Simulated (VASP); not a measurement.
# ZnS (F-43m) in VASP: a series of runs

The runs below take ZnS through relaxation of cell and atoms, single point, with LDA.

All numbers are computed with VASP 6.6.1; they aren't measurements. Logs are shortened: lines on timing, memory, paths and dates and some standing lists are left out, and cuts for length are marked.

## (1) The cell of the first run

The structure is cubic, space group F-43m (No. 216). The conventional cell has a = 5.297 Å, b = 5.297 Å, c = 5.297 Å, α = 90.00°, β = 90.00°, γ = 90.00°. Within 3.0 Å of Zn (site symmetry -43m) lie 4 S at 2.29 Å. S (site symmetry -43m) has 4 Zn at 2.29 Å within 3.0 Å.

## (2) Relaxation of cell and atoms, LDA, target pressure -3 GPa, at which the enthalpy is minimised

File INCAR:

```
SYSTEM = ZnS
PREC     = Accurate       ! precision mode
ENCUT    = 500            ! plane-wave cutoff, eV
EDIFF    = 1E-7           ! SCF threshold, eV
ISMEAR   = 0              ! smearing method
SIGMA    = 0.01           ! smearing width, eV
LREAL    = .FALSE.        ! projectors in reciprocal space
LASPH    = .TRUE.         ! aspherical terms in the spheres
NELM     = 120            ! most SCF steps
ALGO     = Normal         ! electronic algorithm
ISIF     = 3              ! what is computed and relaxed
LWAVE    = .FALSE.        ! write WAVECAR
LCHARG   = .FALSE.        ! write CHGCAR
GGA      = CA             ! functional
IBRION   = 2              ! ionic algorithm
NSW      = 80             ! ionic steps
EDIFFG   = -0.001         ! ionic threshold
PSTRESS  = -30.0        
GGA_COMPAT= .FALSE.      
NELMIN   = 4
```

File KPOINTS:

```
regular mesh
0
G
  10 10 10
  0 0 0
```

File POSCAR:

```
ZnS
1.0
    0.0000000000      2.6483447030      2.6483447030
    2.6483447030      0.0000000000      2.6483447030
    2.6483447030      2.6483447030      0.0000000000
Zn S
1 1
Direct
    0.0000000000      0.0000000000      0.0000000000
    0.7500000000      0.7500000000      0.7500000000
```

Potentials or basis: VASP PAW LDA potentials, release 64 (Zn, S).

Launch:

```sh
cat potpaw_LDA.64/Zn/POTCAR potpaw_LDA.64/S/POTCAR > POTCAR
mpirun -np 1 vasp_std > vasp.out
```

OUTCAR:

```text
SYSTEM = ZnS
   PREC = Accurate
   ENCUT = 500
   EDIFF = 1E-7
   ISMEAR = 0
   LREAL = .FALSE.
   LASPH = .TRUE.
   NELM = 120
   ISIF = 3
   GGA = CA
   IBRION = 2
   NSW = 80
   EDIFFG = -0.001
   PSTRESS = -30.0
   NELMIN = 4

 ion  position               nearest neighbor table
   1  0.000  0.000  0.000-   2 2.29   2 2.29   2 2.29   2 2.29
   2  0.750  0.750  0.750-   1 2.29   1 2.29   1 2.29   1 2.29

  LATTYP: Found a face centered cubic cell.
 ALAT       =     5.2966894060

  Lattice vectors:

 A1 = (   0.0000000000,   2.6483447030,   2.6483447030)
 A2 = (   2.6483447030,   0.0000000000,   2.6483447030)
 A3 = (   2.6483447030,   2.6483447030,   0.0000000000)

Analysis of symmetry for initial positions (statically):
=====================================================================
 Subroutine PRICEL returns:
 Original cell was already a primitive cell.

 Routine SETGRP: Setting up the symmetry group for a
 face centered cubic supercell.

 Subroutine GETGRP returns: Found 24 space group operations
 (whereof 24 operations were pure point group operations)
 out of a pool of 48 trial point group operations.

The static configuration has the point symmetry T_d .

Analysis of symmetry for dynamics (positions and initial velocities):
=====================================================================
 Subroutine PRICEL returns:
 Original cell was already a primitive cell.

 Routine SETGRP: Setting up the symmetry group for a
 face centered cubic supercell.

 Subroutine GETGRP returns: Found 24 space group operations
 (whereof 24 operations were pure point group operations)
 out of a pool of 48 trial point group operations.

The dynamic configuration has the point symmetry T_d .

 Subroutine INISYM returns: Found 24 space group operations
 (whereof 24 operations are pure point group operations),
 and found     1 'primitive' translations

----------------------------------------------------------------------------------------

                                     Primitive cell

  volume of cell :      37.1495

  direct lattice vectors                    reciprocal lattice vectors
     0.000000000  2.648344703  2.648344703    -0.188797176  0.188797176  0.188797176
     2.648344703  0.000000000  2.648344703     0.188797176 -0.188797176  0.188797176
     2.648344703  2.648344703  0.000000000     0.188797176  0.188797176 -0.188797176

  length of vectors
     3.745324997  3.745324997  3.745324997     0.327006301  0.327006301  0.327006301

  position of ions in fractional coordinates (direct lattice)
     0.000000000  0.000000000  0.000000000
     0.750000000  0.750000000  0.750000000

  ion indices of the primitive-cell ions
   primitive index   ion index
                 1           1
                 2           2

----------------------------------------------------------------------------------------

 KPOINTS: regular mesh

Automatic generation of k-mesh.
 Grid dimensions read from file:
 generate k-points for:   10   10   10

 Generating k-lattice:

  Cartesian coordinates                     Fractional coordinates (reciprocal lattice)
    -0.018879718  0.018879718  0.018879718     0.100000000  0.000000000  0.000000000
     0.018879718 -0.018879718  0.018879718     0.000000000  0.100000000  0.000000000
     0.018879718  0.018879718 -0.018879718     0.000000000  0.000000000  0.100000000

  Length of vectors
     0.032700630  0.032700630  0.032700630

  Shift w.r.t. Gamma in fractional coordinates (k-lattice)
     0.000000000  0.000000000  0.000000000

 Subroutine IBZKPT returns following result:
 ===========================================

 Found     47 irreducible k-points:

 Following reciprocal coordinates:
            Coordinates               Weight
  0.000000  0.000000  0.000000      1.000000
  0.100000  0.000000  0.000000      8.000000
  0.200000  0.000000  0.000000      8.000000
  0.300000  0.000000  0.000000      8.000000
  0.400000  0.000000  0.000000      8.000000
  0.500000  0.000000  0.000000      4.000000
[... 16 lines left out ...]
  0.300000  0.300000  0.000000      6.000000
  0.400000  0.300000  0.000000     24.000000
 [... further k-points ...]
   k-points           NKPTS =     47   k-points in BZ     NKDIM =     47   number of bands    NBANDS=     13
   number of dos      NEDOS =    301   number of ions     NIONS =      2
   total plane-waves  NPLWV =  21952
   dimension x,y,z NGX =    28 NGY =   28 NGZ =   28
   dimension x,y,z NGXF=    56 NGYF=   56 NGZF=   56
   ions per type =               1   1
   NGX,Y,Z   is equivalent  to a cutoff of  12.43, 12.43, 12.43 a.u.
   NGXF,Y,Z  is equivalent  to a cutoff of  24.86, 24.86, 24.86 a.u.
 SYSTEM =  ZnS
   PREC   = accura    normal or accurate (medium, high low for compatibility)
   ISTART =      0    job   : 0-new  1-cont  2-samecut
   ICHARG =      2    charge: 1-file 2-atom 10-const
   ISPIN  =      1    spin polarized calculation?
   LNONCOLLINEAR =      F non collinear calculations
   LSORBIT =      F    spin-orbit coupling
   LASPH  =      T    aspherical Exc in radial PAW
   ENCUT  =  500.0 eV  36.75 Ry    6.06 a.u.   6.83  6.83  6.83*2*pi/ulx,y,z
   NELM   =    120;   NELMIN=  4; NELMDL= -5     # of ELM steps
   EDIFF  = 0.1E-06   stopping-criterion for ELM
   LREAL  =      F    real-space projection
   EDIFFG = -.1E-02   stopping-criterion for IOM
   NSW    =     80    number of steps for IOM
   IBRION =      2    ionic relax: 0-MD 1-quasi-New 2-CG
   NFREE  =      1    steps in history (QN), initial steepest desc. (CG)
   ISIF   =      3    stress and relaxation
   ISYM   =      2    0-nonsym 1-usesym 2-fastsym
   POTIM  = 0.5000    time-step for ionic-motion
   TEBEG  =    0.0;   TEEND  =   0.0 temperature during run
   PSTRESS=  -30.0 pullay stress
   NELECT =      18.0000    total number of electrons
   NUPDOWN=      -1.0000    fix difference up-down
   EMIN   =  10.00;   EMAX   =-10.00  energy-range for DOS
   EFERMI =   0.00;   METHOD = LEGACY
   ISMEAR =     0;   SIGMA  =   0.01  broadening in eV -4-tet -1-fermi 0-gaus
   EFERMI_NEDOS =   21; number of points for ismear=-14 and -15
   IALGO  =     38    algorithm
   IMIX   =      4    mixing-type and parameters
     AMIX     =   0.40;   BMIX     =  1.00
     AMIX_MAG =   1.60;   BMIX_MAG =  1.00
  volume/ion in A,a.u.               =      18.57       125.35
  Fermi-wavevector in a.u.,A,eV,Ry     =   1.285823  2.429853 22.495064  1.653341
  Thomas-Fermi vector in A             =   2.417934
   LORBIT       =      0    0 simple, 1 ext, 2 COOP (PROOUT), +10 PAW based schemes
   GGA     = CA    functional components
   LHFCALC =     F    Hartree Fock is set to
   AEXX    =    0.0000 exact exchange contribution
   IVDW    =     0    specifies the selected vdW correction
   LEPSILON=     F    determine dielectric tensor
   LRPA    =     F    only Hartree local field effects (RPA)
 conjugate gradient relaxation of ions
 non-spin polarized calculation
 Gauss-broadening in eV      SIGMA  =   0.01
  energy-cutoff  :      500.00
  volume of cell :       37.15
 maximum number of plane-waves:       960
   NGX = 13   NGY = 13   NGZ = 13

--------------------------------------- Ionic step        1  -------------------------------------------

 number of electron      18.0000014 magnetization

 Free energy of the ion-electron system (eV)
  ---------------------------------------------------
  ext. energy  EPLUGINS =         0.00000000
  ---------------------------------------------------
  free energy    TOTEN  =        -8.20775451 eV

  energy without entropy =       -8.20775451  energy(sigma->0) =       -8.20775451

------------------------ aborting loop because EDIFF is reached ----------------------------------------

  FORCE on cell =-STRESS in cart. coord.  units (eV):
  Direction    XX          YY          ZZ          XY          YZ          ZX
  --------------------------------------------------------------------------------------
  -------------------------------------------------------------------------------------
  Total        0.0570985      0.0570985      0.0570985      0.0000000     -0.0000000     -0.0000000
  in kB        2.4625331      2.4625331      2.4625331      0.0000000     -0.0000000     -0.0000000
  external PRESSURE =      32.4625331 kB  Pullay stress =     -30.0000000 kB
[... 61 lines left out ...]
  enthalpy is  TOTEN    =        -8.9167516770 eV   P V=       -0.7341883987

--------------------------------------- Ionic step        3  -------------------------------------------

 number of electron      18.0000012 magnetization

 Free energy of the ion-electron system (eV)
  ---------------------------------------------------
  ext. energy  EPLUGINS =         0.00000000
  ---------------------------------------------------
  free energy    TOTEN  =        -8.19404784 eV

  energy without entropy =       -8.19404784  energy(sigma->0) =       -8.19404784

 E-fermi :   2.1962     XC(G=0): -10.1296

 val. band max:        2.1135804116   @ k =   0.0000   0.0000   0.0000
 cond. band min:       4.0906625098   @ k =   0.0000   0.0000   0.0000
 fundamental gap:      1.9770820982
 Fermi energy:         2.1962219831

 k-point     1 :       0.0000    0.0000    0.0000
  band No.  band energies     occupation
      1     -11.1351      2.00000
      2      -4.4638      2.00000
      3      -4.4638      2.00000
      4      -4.4638      2.00000
      5      -3.9594      2.00000
      6      -3.9594      2.00000
      7       2.1136      2.00000
      8       2.1136      2.00000
      9       2.1136      2.00000
     10       4.0907      0.00000
     11       8.3546      0.00000
     12       8.3546      0.00000
     13       8.3546      0.00000
[... 353 lines left out ...]
 k-point    24 :       0.4000    0.3000    0.0000
  band No.  band energies     occupation
      1     -10.1141      2.00000
      2      -4.4865      2.00000
      3      -4.2133      2.00000
      4      -4.2051      2.00000
      5      -3.9339      2.00000
      6      -3.8999      2.00000
      7      -1.7775      2.00000
      8       0.0302      2.00000
      9       0.2558      2.00000
     10       5.9465      0.00000
     11       6.6785      0.00000
     12      10.7725      0.00000
     13      11.7666      0.00000

 [... further k-points ...]

------------------------ aborting loop because EDIFF is reached ----------------------------------------

  FORCE on cell =-STRESS in cart. coord.  units (eV):
  Direction    XX          YY          ZZ          XY          YZ          ZX
  --------------------------------------------------------------------------------------
  -------------------------------------------------------------------------------------
  Total       -0.7229996     -0.7229996     -0.7229996     -0.0000000      0.0000000      0.0000000
  in kB      -29.9460915    -29.9460915    -29.9460915     -0.0000000      0.0000000      0.0000000
  external PRESSURE =       0.0539085 kB  Pullay stress =     -30.0000000 kB
[... 17 lines left out ...]
  FREE ENERGIE OF THE ION-ELECTRON SYSTEM (eV)
  ---------------------------------------------------
  free  energy   TOTEN  =        -8.1940478438 eV

  energy  without entropy=       -8.1940478438  energy(sigma->0) =       -8.19404784

  enthalpy is  TOTEN    =        -8.9183489948 eV   P V=       -0.7243011510

 reached required accuracy - stopping structural energy minimisation
```

Wall time 54 s (1 thread of Intel Xeon 8481C, shared host); peak memory 0.15 GiB.

What came out:

```
Free energy                                                : -8.1940 eV
Relaxed volume                                             : 19.34 Å³/atom
Relaxed cell                                               : a = 3.796 Å, b = 3.796 Å, c = 3.796 Å, α = 60.00°, β = 60.00°, γ = 60.00°
Space group after relaxing (to 0.1 Å)                      : F-43m (No. 216)
Energy change on relaxing (the run minimises the enthalpy) : +6.9 meV/atom
Ionic steps                                                : 3
Pressure after relaxing                                    : -3.0 GPa
Band gap on the k mesh                                     : 1.98 eV
```

The path:
```csv
step,energy change (eV),largest force (eV/Å),pressure (GPa),volume (Å³)
1,0.0000,0.0000,0.25,37.15
2,0.0252,0.0000,-3.96,39.21
3,0.0137,0.0000,-2.99,38.68
```

Final structure:
```cif
data_structure
_symmetry_space_group_name_H-M 'P 1'
_symmetry_Int_Tables_number 1
_cell_length_a 3.7961
_cell_length_b 3.7961
_cell_length_c 3.7961
_cell_angle_alpha 60.000
_cell_angle_beta 60.000
_cell_angle_gamma 60.000
_cell_volume 38.68
loop_
_atom_site_label
_atom_site_type_symbol
_atom_site_fract_x
_atom_site_fract_y
_atom_site_fract_z
_atom_site_occupancy
Zn1 Zn 0.00000 0.00000 0.00000 1
S1 S 0.75000 0.75000 0.75000 1
```

Levels at points of the mesh, in eV from the valence-band top:
| k point | band 7 | band 8 | band 9 | band 10 | band 11 | band 12 |
| --- | --- | --- | --- | --- | --- | --- |
| (0.00, 0.00, 0.00) | 0.00 | 0.00 | 0.00 | 1.98 | 6.24 | 6.24 |
| (0.50, 0.00, 0.00) | -5.51 | -0.91 | -0.91 | 3.15 | 6.78 | 6.78 |
| (0.50, 0.50, 0.00) | -4.74 | -2.32 | -2.32 | 3.15 | 3.90 | 10.86 |

Caveat: the cell is relaxed towards a set pressure, so the run minimises the enthalpy, not the energy.

## (3) Single point, LDA

This run uses another cell than the first one, of 19.78 Å³/atom.

File INCAR:

```
PREC     = Accurate       # precision mode
ENCUT    = 500            # plane-wave cutoff, eV
EDIFF    = 1E-6           # SCF threshold, eV
ISMEAR   = 0              # smearing method
SIGMA    = 0.1            # smearing width, eV
LREAL    = False          # projectors in reciprocal space
LASPH    = True           # aspherical terms in the spheres
NELM     = 120            # most SCF steps
ALGO     = Normal         # electronic algorithm
ISIF     = 2              # what is computed and relaxed
LWAVE    = False          # write WAVECAR
LCHARG   = False          # write CHGCAR
NBANDS   = 16             # bands
GGA_COMPAT= False
```

File KPOINTS:

```
regular mesh
0
Gamma
  6 6 6
```

File POSCAR:

```
ZnS
1.0
    0.0000000000      2.7046500000      2.7046500000
    2.7046500000      0.0000000000      2.7046500000
    2.7046500000      2.7046500000      0.0000000000
Zn S
1 1
Direct
    0.0000000000      0.0000000000      0.0000000000
    0.7500000000      0.7500000000      0.7500000000
```

Potentials or basis: VASP PAW LDA potentials, release 64 (Zn, S).

Launch:

```sh
cat potpaw_LDA.64/Zn/POTCAR potpaw_LDA.64/S/POTCAR > POTCAR
mpirun -np 1 vasp_std > vasp.out
```

Run time: 7.8 s. Hardware: 1 thread of Intel Xeon 8481C, shared host; peak memory 0.14 GiB.

Results (log left out):

```yaml
Free_energy: -8.1700 eV
Pressure: -4.5 GPa
Band_gap_on_the_k_mesh: 1.87 eV
```

Levels at points of the mesh, in eV from the valence-band top:
| k point | band 7 | band 8 | band 9 | band 10 | band 11 | band 12 |
| --- | --- | --- | --- | --- | --- | --- |
| (0.00, 0.00, 0.00) | 0.00 | 0.00 | 0.00 | 1.87 | 6.25 | 6.25 |
| (0.50, 0.00, 0.00) | -5.36 | -0.87 | -0.87 | 3.10 | 6.79 | 6.79 |
| (0.50, 0.50, 0.00) | -4.65 | -2.24 | -2.24 | 3.19 | 3.90 | 10.70 |

Caveat: the cell stands under tension.
